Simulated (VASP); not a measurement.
Write the native input for VASP 6.6.1 that does the following.

```
Task                   : single point
Functional             : PBE
Potentials or basis    : VASP PAW PBE potentials, release 64 (Co, Si)
Cutoff                 : 520 eV
k mesh                 : 10 × 10 × 10
Occupations            : gaussian, width 0.15 eV
Spin                   : no spin polarisation
Dipole correction      : no
Further INCAR settings : ALGO = Normal; EDIFF = 1e-06; NBANDS = 36
```

The structure of CoSi lies in POSCAR:

```
CoSi
1.0
    4.4308490675      0.0000000000      0.0000000000
    0.0000000000      4.4308490675      0.0000000000
    0.0000000000      0.0000000000      4.4308490675
Co Si
4 4
Direct
    0.1254735521      0.1254735521      0.1254735521
    0.3482181481      0.8604149559      0.6632352006
    0.6632352006      0.3482181481      0.8604149559
    0.8604149559      0.6632352006      0.3482181481
    0.8369932544      0.8369932544      0.8369932544
    0.6536124569      0.1628570288      0.3521150728
    0.3521150728      0.6536124569      0.1628570288
    0.1628570288      0.3521150728      0.6536124569
```

This cell differs from its parent crystal: atoms displaced along a vibrational mode.

These files were run (other wordings do the same):

INCAR

```
PREC = Accurate
ENCUT = 520
EDIFF = 1E-6
ISMEAR = 0
SIGMA = 0.15
LREAL = F
LASPH = T
NELM = 60
ALGO = Normal
ISIF = 2
LWAVE = F
LCHARG = F
GGA = PE
NBANDS = 36
```

KPOINTS

```
regular mesh
0
Gamma
  10 10 10
```

Potentials or basis: VASP PAW PBE potentials, release 64 (Co, Si).

Run with:

```sh
$ cat potpaw_PBE.64/Co/POTCAR potpaw_PBE.64/Si/POTCAR > POTCAR
$ mpirun -np 1 vasp_std > vasp.out
```

Results of the run:

* Pressure: 1.6 GPa
* Largest force: 2.136 eV/Å
* Band gap on the k mesh: zero (bands 26 and 27 overlap by 0.16 eV)

Caveat: the cell differs from its parent crystal (atoms displaced along a vibrational mode); the run has no spin polarisation; forces of over 1 eV/Å act on the atoms, so gaps and moduli don't describe the material at rest.

It took 12 min on 1 thread of Intel Xeon 8259CL (shared host), peak memory 0.51 GiB.
